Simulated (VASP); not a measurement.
# Cr (I4/mmm) in VASP: notebook

Cr is run at these levels: PBEsol; tasks: single point.

All numbers are computed with VASP 6.6.1; they aren't measurements. Logs are shortened: lines on timing, memory, paths and dates and some standing lists are left out, and cuts for length are marked.

## 1. The cell of the first run

Symmetry: I4/mmm, No. 139, tetragonal system. The conventional cell has a = 2.804 Å, b = 2.804 Å, c = 2.825 Å, α = 90.00°, β = 90.00°, γ = 90.00°. Within 3.2 Å of Cr (site symmetry 4/mmm) lie 14 Cr at 2.43 to 2.83 Å.

## 2. Single point, PBEsol, collinear spin, antiferromagnetic start

Input file INCAR:

```
  PREC = Accurate
  ENCUT = 520
  EDIFF = 1E-6
  ISMEAR = 1
  SIGMA = 0.1
  LREAL = F
  LASPH = T
  NELM = 150
  ALGO = Normal
  ISIF = 2
  LWAVE = F
  LCHARG = F
  ISPIN = 2
  MAGMOM = 1 -1
  LORBIT = 11
  LMAXMIX = 4
  GGA = PS
  NBANDS = 23
```

Input file KPOINTS:

```
Automatic mesh
0
Gamma
  18 18 18
```

Input file POSCAR:

```
Cr
1.0
    2.8041071250      0.0000000000      0.0000000000
    0.0000000000      2.8041071250      0.0000000000
    0.0000000000      0.0000000000      2.8252436109
Cr
2
Direct
    0.0000000000      0.0000000000      0.0000000000
    0.5000000000      0.5000000000      0.5000000000
```

Potentials or basis: VASP PAW PBE potentials, release 64 (Cr_pv).

Launch:

```console
$ cat potpaw_PBE.64/Cr_pv/POTCAR > POTCAR
$ mpirun -np 1 vasp_std > vasp.out
```

OUTCAR:

```text
PREC = Accurate
   ENCUT = 520
   EDIFF = 1E-6
   ISMEAR = 1
   LREAL = F
   LASPH = T
   NELM = 150
   ISIF = 2
   ISPIN = 2
   LORBIT = 11
   GGA = PS

 ion  position               nearest neighbor table
   1  0.000  0.000  0.000-   2 2.43   2 2.43   2 2.43   2 2.43   2 2.43   2 2.43   2 2.43   2 2.43

   2  0.500  0.500  0.500-   1 2.43   1 2.43   1 2.43   1 2.43   1 2.43   1 2.43   1 2.43   1 2.43

  LATTYP: Found a simple tetragonal cell.
 ALAT       =     2.8041071250
 C/A-ratio  =     1.0075376885

  Lattice vectors:

 A1 = (   2.8041071250,   0.0000000000,   0.0000000000)
 A2 = (   0.0000000000,   2.8041071250,   0.0000000000)
 A3 = (   0.0000000000,   0.0000000000,   2.8252436109)

Analysis of symmetry for initial positions (statically):
=====================================================================
 Subroutine PRICEL returns following result:

  LATTYP: Found a body centered tetragonal cell.
 ALAT       =     2.8041071250
 C/A-ratio  =     1.0075376885

  Lattice vectors:

 A1 = (  -1.4020535625,  -1.4020535625,  -1.4126218054)
 A2 = (   1.4020535625,   1.4020535625,  -1.4126218055)
 A3 = (   1.4020535625,  -1.4020535625,   1.4126218054)

   2 primitive cells build up your supercell.

 Routine SETGRP: Setting up the symmetry group for a
 simple tetragonal supercell.

 Subroutine GETGRP returns: Found 16 space group operations
 (whereof 16 operations were pure point group operations)
 out of a pool of 16 trial point group operations.

The static configuration has the point symmetry D_4h.

Analysis of symmetry for dynamics (positions and initial velocities):
=====================================================================
 Subroutine PRICEL returns following result:

  LATTYP: Found a body centered tetragonal cell.
 ALAT       =     2.8041071250
 C/A-ratio  =     1.0075376885

  Lattice vectors:

 A1 = (  -1.4020535625,  -1.4020535625,  -1.4126218054)
 A2 = (   1.4020535625,   1.4020535625,  -1.4126218055)
 A3 = (   1.4020535625,  -1.4020535625,   1.4126218054)

   2 primitive cells build up your supercell.

 Routine SETGRP: Setting up the symmetry group for a
 simple tetragonal supercell.

 Subroutine GETGRP returns: Found 16 space group operations
 (whereof 16 operations were pure point group operations)
 out of a pool of 16 trial point group operations.

The dynamic configuration has the point symmetry D_4h.

Analysis of structural, dynamic, and magnetic symmetry:
=====================================================================
 Subroutine PRICEL returns following result:

  LATTYP: Found a body centered tetragonal cell.
 ALAT       =     2.8041071250
 C/A-ratio  =     1.0075376885

  Lattice vectors:

 A1 = (  -1.4020535625,  -1.4020535625,  -1.4126218054)
 A2 = (   1.4020535625,   1.4020535625,  -1.4126218055)
 A3 = (   1.4020535625,  -1.4020535625,   1.4126218054)

   2 primitive cells build up your supercell.

 Routine SETGRP: Setting up the symmetry group for a
 simple tetragonal supercell.

 Subroutine GETGRP returns: Found 16 space group operations
 (whereof 16 operations were pure point group operations)
 out of a pool of 16 trial point group operations.

The overall configuration has the point symmetry D_4h.

 Subroutine INISYM returns: Found 16 space group operations
 (whereof 16 operations are pure point group operations),
 and found     2 'primitive' translations

----------------------------------------------------------------------------------------

                                     Primitive cell

  volume of cell :      11.1075

  direct lattice vectors                    reciprocal lattice vectors
    -1.402053563 -1.402053563 -1.412621805     0.000000000 -0.356619756 -0.353951778
     1.402053563  1.402053563 -1.412621805     0.356619756  0.000000000 -0.353951778
     1.402053563 -1.402053562  1.412621805     0.356619756 -0.356619756  0.000000000

  length of vectors
     2.434544875  2.434544875  2.434544875     0.502453492  0.502453492  0.504336496

  position of ions in fractional coordinates (direct lattice)
     0.000000000  0.000000000  0.000000000

  ion indices of the primitive-cell ions
   primitive index   ion index
                 1           1

----------------------------------------------------------------------------------------

 KPOINTS: Automatic mesh

Automatic generation of k-mesh.
 Grid dimensions read from file:
 generate k-points for:   18   18   18

 Generating k-lattice:

  Cartesian coordinates                     Fractional coordinates (reciprocal lattice)
     0.019812209  0.000000000  0.000000000     0.055555556  0.000000000  0.000000000
     0.000000000  0.019812209  0.000000000     0.000000000  0.055555556  0.000000000
     0.000000000  0.000000000  0.019663988     0.000000000  0.000000000  0.055555556

  Length of vectors
     0.019812209  0.019812209  0.019663988

  Shift w.r.t. Gamma in fractional coordinates (k-lattice)
     0.000000000  0.000000000  0.000000000

 Subroutine IBZKPT returns following result:
 ===========================================

 Found    550 irreducible k-points:

 Following reciprocal coordinates:
            Coordinates               Weight
  0.000000  0.000000  0.000000      1.000000
  0.055556  0.000000  0.000000      4.000000
  0.111111  0.000000  0.000000      4.000000
  0.166667  0.000000  0.000000      4.000000
  0.222222  0.000000  0.000000      4.000000
  0.277778  0.000000  0.000000      4.000000
[... 16 lines left out ...]
  0.277778  0.111111  0.000000      8.000000
  0.333333  0.111111  0.000000      8.000000
 [... further k-points ...]
   k-points           NKPTS =    550   k-points in BZ     NKDIM =    550   number of bands    NBANDS=     23
   number of dos      NEDOS =    301   number of ions     NIONS =      2
   total plane-waves  NPLWV =  13824
   dimension x,y,z NGX =    24 NGY =   24 NGZ =   24
   dimension x,y,z NGXF=    48 NGYF=   48 NGZF=   48
   ions per type =               2
   NGX,Y,Z   is equivalent  to a cutoff of  14.23, 14.23, 14.12 a.u.
   NGXF,Y,Z  is equivalent  to a cutoff of  28.46, 28.46, 28.24 a.u.
 SYSTEM =  unknown system
   PREC   = accura    normal or accurate (medium, high low for compatibility)
   ISTART =      0    job   : 0-new  1-cont  2-samecut
   ICHARG =      2    charge: 1-file 2-atom 10-const
   ISPIN  =      2    spin polarized calculation?
   LNONCOLLINEAR =      F non collinear calculations
   LSORBIT =      F    spin-orbit coupling
   LASPH  =      T    aspherical Exc in radial PAW
   ENCUT  =  520.0 eV  38.22 Ry    6.18 a.u.   5.21  5.21  5.25*2*pi/ulx,y,z
   NELM   =    150;   NELMIN=  2; NELMDL= -5     # of ELM steps
   EDIFF  = 0.1E-05   stopping-criterion for ELM
   LREAL  =      F    real-space projection
   EDIFFG = 0.1E-04   stopping-criterion for IOM
   NSW    =      0    number of steps for IOM
   IBRION =     -1    ionic relax: 0-MD 1-quasi-New 2-CG
   NFREE  =      0    steps in history (QN), initial steepest desc. (CG)
   ISIF   =      2    stress and relaxation
   ISYM   =      2    0-nonsym 1-usesym 2-fastsym
   POTIM  = 0.5000    time-step for ionic-motion
   TEBEG  =    0.0;   TEEND  =   0.0 temperature during run
   PSTRESS=    0.0 pullay stress
   NELECT =      24.0000    total number of electrons
   NUPDOWN=      -1.0000    fix difference up-down
   EMIN   =  10.00;   EMAX   =-10.00  energy-range for DOS
   EFERMI =   0.00;   METHOD = LEGACY
   ISMEAR =     1;   SIGMA  =   0.10  broadening in eV -4-tet -1-fermi 0-gaus
   EFERMI_NEDOS =   21; number of points for ismear=-14 and -15
   IALGO  =     38    algorithm
   IMIX   =      4    mixing-type and parameters
     AMIX     =   0.40;   BMIX     =  1.00
     AMIX_MAG =   1.60;   BMIX_MAG =  1.00
  volume/ion in A,a.u.               =      11.11        74.96
  Fermi-wavevector in a.u.,A,eV,Ry     =   1.679823  3.174405 38.392996  2.821806
  Thomas-Fermi vector in A             =   2.763667
   LORBIT       =     11    0 simple, 1 ext, 2 COOP (PROOUT), +10 PAW based schemes
   GGA     = PS    functional components
   LHFCALC =     F    Hartree Fock is set to
   AEXX    =    0.0000 exact exchange contribution
   IVDW    =     0    specifies the selected vdW correction
   LEPSILON=     F    determine dielectric tensor
   LRPA    =     F    only Hartree local field effects (RPA)
 spin polarized calculation
 Methfessel and Paxton  Order N= 1 SIGMA  =   0.10
  energy-cutoff  :      520.00
  volume of cell :       22.21
 maximum number of plane-waves:       624
 NGX is ok and might be reduce to    24

 number of electron      24.0000016 magnetization       0.0000000

 number of electron      24.0000016 magnetization      -0.0000000

 Free energy of the ion-electron system (eV)
  ---------------------------------------------------
  ext. energy  EPLUGINS =         0.00000000
  ---------------------------------------------------
  free energy    TOTEN  =       -20.48375776 eV

  energy without entropy =      -20.48394199  energy(sigma->0) =      -20.48381917

 E-fermi :  11.3779     XC(G=0): -14.0607

 val. band max:       11.3767279717   @ k =   0.0556   0.0000   0.3889
 cond. band min:      11.3788315156   @ k =   0.0000   0.0000   0.2778
 fundamental gap:      0.0021035438
 Fermi energy:        11.3779119536

 spin component 1

 k-point     1 :       0.0000    0.0000    0.0000
  band No.  band energies     occupation
      1     -31.9097      1.00000
      2     -31.8927      1.00000
      3     -31.8927      1.00000
      4     -31.0247      1.00000
      5     -31.0194      1.00000
      6     -31.0194      1.00000
[... 613 lines left out ...]
     22      26.9372      0.00000
     23      29.7677      0.00000

 [... further k-points ...]

 spin component 2

 k-point     1 :       0.0000    0.0000    0.0000
  band No.  band energies     occupation
      1     -31.9097      1.00000
      2     -31.8927      1.00000
      3     -31.8927      1.00000
      4     -31.0247      1.00000
      5     -31.0194      1.00000
      6     -31.0194      1.00000
[... 613 lines left out ...]
     22      26.9372      0.00000
     23      29.7677      0.00000

 [... further k-points ...]
[... 5 lines left out ...]
  --------------------------------------------------------------------------------------
  -------------------------------------------------------------------------------------
  Total        0.3456640      0.3456640     -0.0730135      0.0000000      0.0000000     -0.0000000
  in kB       24.9298484     24.9298484     -5.2658524      0.0000000      0.0000000     -0.0000000
  external PRESSURE =      14.8646148 kB  Pullay stress =       0.0000000 kB

 VOLUME and BASIS-vectors are now :
 -----------------------------------------------------------------------------
  energy-cutoff  :      520.00
  volume of cell :       22.21
      direct lattice vectors                 reciprocal lattice vectors
     2.804107125  0.000000000  0.000000000     0.356619756  0.000000000  0.000000000
     0.000000000  2.804107125  0.000000000     0.000000000  0.356619756  0.000000000
     0.000000000  0.000000000  2.825243611     0.000000000  0.000000000  0.353951778

 POSITION                                       TOTAL-FORCE (eV/Angst)
 -----------------------------------------------------------------------------------
      0.00000      0.00000      0.00000         0.000000     -0.000000      0.000000
      1.40205      1.40205      1.41262        -0.000000      0.000000     -0.000000
 -----------------------------------------------------------------------------------
    total drift:                                0.000000      0.000000     -0.000000

  FREE ENERGIE OF THE ION-ELECTRON SYSTEM (eV)
  ---------------------------------------------------
  free  energy   TOTEN  =       -20.4837577609 eV

  energy  without entropy=      -20.4839419937  energy(sigma->0) =      -20.48381917

 total charge

# of ion       s       p       d       tot
------------------------------------------
    1        0.445   6.433   4.267  11.144
    2        0.445   6.433   4.267  11.144
--------------------------------------------------
tot          0.889  12.865   8.534  22.288

 magnetization (x)

# of ion       s       p       d       tot
------------------------------------------
    1        0.005   0.002   0.502   0.509
    2       -0.005  -0.002  -0.502  -0.509
--------------------------------------------------
tot          0.000   0.000  -0.000  -0.000
```

Wall time 11 min (1 thread of Intel Xeon 8259CL, shared host); peak memory 0.46 GiB.

What came out:

* Free energy: -20.4838 eV
* Pressure: 1.5 GPa
* Band gap on the k mesh: zero (filled and empty bands overlap)
* Net moment: 0.00 μB per cell
* Site moments: Cr +0.51, -0.51 μB
* Valence electrons inside the program's atomic spheres: Cr 11.14

Caveat: an empty level that is flat over the whole mesh can mark a ghost state of the potentials, or a narrow d or f band; the antiferromagnetic order is the one typed at the start, and another may lie lower; the PAW data sets were made with another functional, which shifts forces and pressure a little.

## 3. Single point, PBEsol, collinear spin, antiferromagnetic start

Input file INCAR:

```
ALGO     = Normal         # electronic algorithm
EDIFF    = 1E-6           # SCF threshold, eV
ENCUT    = 520            # plane-wave cutoff, eV
GGA      = PS             # functional
ISIF     = 2              # what is computed and relaxed
ISMEAR   = 1              # smearing method
ISPIN    = 2              # spin polarisation
LASPH    = True           # aspherical terms in the spheres
LCHARG   = False          # write CHGCAR
LMAXMIX  = 4              # l up to which the mixer works
LORBIT   = 11             # projections on sites
LREAL    = False          # projectors in reciprocal space
LWAVE    = False          # write WAVECAR
MAGMOM   = 1 -1           # initial moments
NBANDS   = 23             # bands
NELM     = 150            # most SCF steps
PREC     = Accurate       # precision mode
SIGMA    = 0.1            # smearing width, eV
```

Input file KPOINTS:

```
k-points
0
Gamma
  18 18 18
```

Edit POSCAR of step 2 so:

```diff
@@ -4,3 +4,3 @@
     0.0000000000      2.8041071250      0.0000000000
-    0.0000000000      0.0000000000      2.8252436109
+    0.0000000000      0.0000000000      2.8198879933
 Cr
```

Potentials or basis: VASP PAW PBE potentials, release 64 (Cr_pv).

Launch:

```console
$ cat potpaw_PBE.64/Cr_pv/POTCAR > POTCAR
$ mpirun -np 1 vasp_std > vasp.out
```

It took 8.8 min on 1 thread of AMD EPYC (Zen 3), shared host; peak memory 0.43 GiB.

The run converged. Its results:

```yaml
Free_energy: -20.4837 eV
Pressure: 1.8 GPa
Band_gap_on_the_k_mesh: zero (filled and empty bands overlap)
Net_moment: 0.00 μB per cell
Site_moments: Cr +0.45, -0.45 μB
Valence_electrons_inside_the_program's_atomic_spheres: Cr 11.15
```

Stress tensor (GPa, compression positive):
```
2.55 0.00 0.00
0.00 2.55 0.00
0.00 0.00 0.31
```

Levels at points of the mesh, in eV from the Fermi level:
Spin up:
| k point | band 8 | band 9 | band 10 | band 11 | band 12 | band 13 | band 14 | band 15 | band 16 | band 17 |
| --- | --- | --- | --- | --- | --- | --- | --- | --- | --- | --- |
| (0.00, 0.00, 0.00) | -4.60 | -4.58 | -0.97 | -0.97 | -0.92 | 1.18 | 1.23 | 2.65 | 2.66 | 2.66 |
| (0.50, 0.00, 0.00) | -3.98 | -2.09 | -1.80 | -0.63 | -0.59 | -0.23 | -0.19 | 0.52 | 0.98 | 2.59 |
| (0.50, 0.50, 0.00) | -4.63 | -2.63 | -2.63 | 1.21 | 1.26 | 1.26 | 1.31 | 1.41 | 1.77 | 3.08 |
| (0.00, 0.00, 0.50) | -4.02 | -2.11 | -1.81 | -0.58 | -0.58 | -0.18 | -0.18 | 0.53 | 1.00 | 2.51 |
| (0.50, 0.00, 0.50) | -4.62 | -2.57 | -2.57 | 1.16 | 1.21 | 1.21 | 1.25 | 1.38 | 1.75 | 3.07 |
| (0.50, 0.50, 0.50) | -2.54 | -2.54 | -2.29 | -2.27 | -2.27 | 1.44 | 1.47 | 1.81 | 1.84 | 6.83 |
Spin down:
```
           k point  band 10  band 11  band 12  band 13  band 14  band 15
(0.00, 0.00, 0.00)    -0.97    -0.97    -0.92     1.18     1.23     2.65
(0.50, 0.00, 0.00)    -1.80    -0.63    -0.59    -0.23    -0.19     0.52
(0.50, 0.50, 0.00)    -2.63     1.21     1.26     1.26     1.31     1.41
(0.00, 0.00, 0.50)    -1.81    -0.58    -0.58    -0.18    -0.18     0.53
(0.50, 0.00, 0.50)    -2.57     1.16     1.21     1.21     1.25     1.38
(0.50, 0.50, 0.50)    -2.29    -2.27    -2.27     1.44     1.47     1.81
```

Caveat: an empty level that is flat over the whole mesh can mark a ghost state of the potentials, or a narrow d or f band; the antiferromagnetic order is the one typed at the start, and another may lie lower; the PAW data sets were made with another functional, which shifts forces and pressure a little.
